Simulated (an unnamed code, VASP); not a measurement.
One calculation of NiO, two programs

Contents of INCAR:

```
SYSTEM = NiO
  ALGO = Normal
  EDIFF = 1E-6
  ENCUT = 520
  GGA = PS
  ISIF = 2
  ISMEAR = 0
  ISPIN = 2
  LASPH = .TRUE.
  LCHARG = .FALSE.
  LMAXMIX = 4
  LORBIT = 11
  LREAL = .FALSE.
  LWAVE = .FALSE.
  MAGMOM = 1.44 0
  NBANDS = 19
  NELM = 150
  PREC = Accurate
  SIGMA = 0.05
```

The input KPOINTS:

```
k-points
0
G
  12 12 12
  0 0 0
```

Contents of POSCAR:

```
NiO
1.0
    0.0000000000      2.2207616702      2.2207616702
    2.1987739309      0.0219877393      2.1987739309
    2.1987739309      2.1987739309      0.0219877393
Ni O
1 1
Direct
    0.0000000000      0.0000000000      0.0000000000
    0.2500000000      0.2500000000      0.2500000000
```

Input for the unnamed code:

```yaml
crystal:
  lattice:
    - [0.0, 2.2207616702, 2.2207616702]
    - [2.1987739309, 0.0219877393, 2.1987739309]
    - [2.1987739309, 2.1987739309, 0.0219877393]
  atoms:
    - { symbol: Ni, position: [0.0, 0.0, 0.0], spin: 1.44 }
    - { symbol: O, position: [0.25, 0.25, 0.25] }
basis:
  ecutwfc: 420
  ecutrho_ratio: 4
kpoints:
  mp_grid: { grid: [12, 12, 12] }
hamiltonian:
  xc: pbesol
scf:
  occupations: { method: gaussian, width: 0.05 }
output:
  forces: true
  stress: true
  eigenvalues: true
  populations: true
magnetization:
  spin_polarized: true
```

Change from the starting cell: strain e4 = +0.02, atoms carried along.

Alike in both runs: task single point; functional PBEsol; k mesh 12 × 12 × 12; occupations gaussian, width 0.05 eV; collinear spin.

```csv
,VASP,unnamed code
version,VASP 6.6.1,unnamed code
potentials or method,"VASP PAW PBE potentials, release 64 (Ni, O)","scalar-relativistic, plane waves, PAW"
plane-wave cutoff (eV),520,420
valence electrons in the cell,16,24
```

VASP gave:

- gap on the k mesh at the Fermi level (eV): none
- pressure (GPa): 0.2
- traceless stress, the component that is largest in VASP (GPa): -2.03
- rms of the force components (eV/Å): 0.095
- net moment per atom (μB): 0.85
- size of the moment on the site where the two differ most (μB): 1.33

Question: What did the unnamed code give for the same quantities?

Answer: gap on the k mesh at the Fermi level (eV): none; pressure (GPa): 0.1; traceless stress, the component that is largest in VASP (GPa): -2.01; rms of the force components (eV/Å): 0.093; net moment per atom (μB): 0.86; size of the moment on the site where the two differ most (μB): 1.30.

VASP's potentials were made for PBE, not for PBEsol. Site moments also hang on the region over which each program counts them. Atom by atom the forces differ by 0.002 eV/Å (rms over components). A gap of «none» marks a metal or a gap that the smearing closes. With one functional, cell and mesh, what is left measures potentials, basis and numerics. VASP's potentials hold 16 valence electrons a cell and the unnamed code's 24, so a difference there can come from the potentials and not from the codes.

Time and hardware:

|  | unnamed code | VASP |
| --- | --- | --- |
| wall time | 9.3 s | not given |
| run on | 4 threads | 1 core |
| processor | not recorded | Intel Xeon Platinum 8488C (Sapphire Rapids) |
| launch command | `dft run input.yaml --threads 4 --pin off --max-ram 4096MiB --backend cpu --events-out ev --progress --plain --runs-dir out` | `mpirun -np 1 vasp_std > vasp.out` |

Each time is that of a single run on a host shared with other jobs, which can slow it. A run may also have computed things that aren't shown. The unnamed code was a development build.
